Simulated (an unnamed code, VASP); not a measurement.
# MgCdSeS2 in VASP and in the unnamed code

Contents of INCAR:

```
SYSTEM = MgCdSeS2
  PREC = Accurate
  ENCUT = 600
  EDIFF = 1E-6
  ISMEAR = 0
  SIGMA = 0.1
  LREAL = .FALSE.
  LASPH = .TRUE.
  NELM = 80
  ALGO = Normal
  ISIF = 3
  LWAVE = .FALSE.
  LCHARG = .FALSE.
  GGA = PE
  IBRION = 2
  NSW = 90
  EDIFFG = -0.04
```

KPOINTS

```
regular mesh
0
G
  4 4 4
  0 0 0
```

The input POSCAR:

```
MgCdSeS2
1.0
   -2.4531026700      3.0069593300      4.6133275300
    2.4531026700     -3.0069593300      4.6133275300
    2.4531026700      3.0069593300     -4.6133275300
Mg Cd Se S
1 1 1 2
Direct
    0.0000000000      0.5000000000      0.5000000000
    0.5000000000      0.5000000000      0.0000000000
    0.0000000000      0.0000000000      0.0000000000
    0.7825578600      0.7825578600      0.0000000000
    0.2174421400      0.2174421400      0.0000000000
```

Input for the unnamed code:

```yaml
crystal:
  lattice:
    - [-2.45310267, 3.00695933, 4.61332753]
    - [2.45310267, -3.00695933, 4.61332753]
    - [2.45310267, 3.00695933, -4.61332753]
  atoms:
    - { symbol: Mg, position: [0.0, 0.5, 0.5] }
    - { symbol: Cd, position: [0.5, 0.5, 0.0] }
    - { symbol: Se, position: [0.0, 0.0, 0.0] }
    - { symbol: S, position: [0.78255786, 0.78255786, 0.0] }
    - { symbol: S, position: [0.21744214, 0.21744214, 0.0] }
basis:
  ecutwfc: 420
kpoints:
  mp_grid: { grid: [4, 4, 4] }
hamiltonian:
  xc: pbe
scf:
  occupations: { method: gaussian, width: 0.1 }
  lower_state_search: "off"
output:
  forces: true
  stress: true
  eigenvalues: true
relax:
  adjacent_minimum: "off"
  f_tol: 0.04
  max_steps: 70
  cell: { stress_tol: 0.4 }
```

Alike in both runs: task relaxation of cell and atoms; functional PBE; k mesh 4 × 4 × 4; occupations gaussian, width 0.1 eV; no spin polarisation.

```csv
,VASP,unnamed code
version,VASP 6.6.1,unnamed code
potentials or method,"VASP PAW PBE potentials, release 64 (Mg, Cd, Se, S)","scalar-relativistic, plane waves, PAW"
plane-wave cutoff (eV),600,420
valence electrons in the cell,32,58
```

The unnamed code gave:

- gap on the k mesh at the Fermi level, each at its own relaxed structure (eV): none
- relaxed volume (Å³/atom): 29.32
- relaxed length of the cell vector where the two differ most in proportion (Å): 6.195

Question: What did VASP give for the same quantities?

Answer: gap on the k mesh at the Fermi level, each at its own relaxed structure (eV): none; relaxed volume (Å³/atom): 29.25; relaxed length of the cell vector where the two differ most in proportion (Å): 6.189.

A gap of «none» marks a metal or a gap that the smearing closes. VASP's potentials hold 32 valence electrons a cell and the unnamed code's 58, so a difference there can come from the potentials and not from the codes.

The k mesh is coarse, so the values compare programs but aren't converged.

Cost of the runs:

- unnamed code: 13 s of wall time on 1 thread of an AMD EPYC 9R45 (Zen 5), started by `dft run input.yaml --threads 1 --pin off --max-ram 2560MiB --backend cpu --events-out ev --progress --plain --runs-dir out`.

Each time is that of a single run on a shared host, so it is rough. The unnamed code's time covers its whole relaxation, of 7 steps. The unnamed code was a development build.
